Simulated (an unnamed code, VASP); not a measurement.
## Cu2O in VASP and in the unnamed code

Contents of INCAR:

```
SYSTEM = Cu2O
ALGO     = Normal         ! electronic algorithm
EDIFF    = 1E-6           ! SCF threshold, eV
ENCUT    = 600            ! plane-wave cutoff, eV
GGA      = PE             ! functional
GGA_COMPAT= .FALSE.      
ISIF     = 2              ! what is computed and relaxed
ISMEAR   = 0              ! smearing method
LASPH    = .TRUE.         ! aspherical terms in the spheres
LCHARG   = .TRUE.         ! write CHGCAR
LELF     = .TRUE.         ! ELF
LREAL    = .FALSE.        ! projectors in reciprocal space
LVHAR    = .TRUE.       
LWAVE    = .FALSE.        ! write WAVECAR
NBANDS   = 37             ! bands
NELM     = 120            ! most SCF steps
PREC     = Accurate       ! precision mode
SIGMA    = 0.05           ! smearing width, eV
```

The input KPOINTS:

```
k-points
0
G
  8 8 8
  0 0 0
```

POSCAR

```
Cu2O
1.0
    4.2982410474      0.0000000000      0.0000000000
    0.0000000000      4.2122762265      0.0000000000
    0.0000000000      0.0000000000      4.2982410474
Cu O
4 2
Direct
    0.2500000000      0.2500000000      0.2500000000
    0.2500000000      0.7500000000      0.7500000000
    0.7500000000      0.7500000000      0.2500000000
    0.7500000000      0.2500000000      0.7500000000
    0.0000000000      0.0000000000      0.0000000000
    0.5000000000      0.5000000000      0.5000000000
```

Input for the unnamed code:

```yaml
crystal:
  lattice:
    - [4.2982410474, 0.0, 0.0]
    - [0.0, 4.2122762265, 0.0]
    - [0.0, 0.0, 4.2982410474]
  atoms:
    - { symbol: Cu, position: [0.25, 0.25, 0.25] }
    - { symbol: Cu, position: [0.25, 0.75, 0.75] }
    - { symbol: Cu, position: [0.75, 0.75, 0.25] }
    - { symbol: Cu, position: [0.75, 0.25, 0.75] }
    - { symbol: O, position: [0.0, 0.0, 0.0] }
    - { symbol: O, position: [0.5, 0.5, 0.5] }
basis:
  ecutwfc: 420
kpoints:
  mp_grid: { grid: [8, 8, 8] }
hamiltonian:
  xc: pbe
scf:
  occupations: { method: gaussian, width: 0.05 }
output:
  forces: true
  stress: true
  eigenvalues: true
  write_density: true
  write_potential: true
  elf: true
  volumetric_format: npy
```

Change from the starting cell: strain -0.0200 x Voigt [0, 1, 0, 0, 0, 0], atoms carried along.

Alike in both runs: task single point; functional PBE; k mesh 8 × 8 × 8; occupations gaussian, width 0.05 eV; no spin polarisation.

```csv
,VASP,unnamed code
version,VASP 6.6.1,unnamed code
potentials or method,"VASP PAW PBE potentials, release 64 (Cu, O)","scalar-relativistic, plane waves, PAW"
plane-wave cutoff (eV),600,420
valence electrons in the cell,56,88
```

```tsv
	VASP	unnamed code	unnamed code less VASP
gap on the k mesh at the Fermi level (eV)	0.49	0.49	-0.004
least direct gap on the mesh (eV)	0.49	0.49	-0.004
pressure (GPa)	3.0	2.4	-0.69
traceless stress, the component that is largest in VASP (GPa)	0.20	0.23	+0.026
```

VASP's potentials hold 56 valence electrons a cell and the unnamed code's 88, so a difference there can come from the potentials and not from the codes.

Run times:

|  | VASP | unnamed code |
| --- | --- | --- |
| wall time | not given | 51 s |
| run on | 1 core | 1 thread |
| processor | virtual AMD Turin | Intel Xeon at 2.5 GHz (Skylake/Cascade Lake) |
| launch command | `mpirun -np 1 vasp_std > vasp.out` | `dft run input.yaml --threads 1 --pin off --max-ram 2560MiB --backend cpu --events-out ev --progress --plain --runs-dir out` |

Each time is that of a single run on a shared host, so it is rough. A run may also have computed things that aren't shown. The unnamed code was a development build.
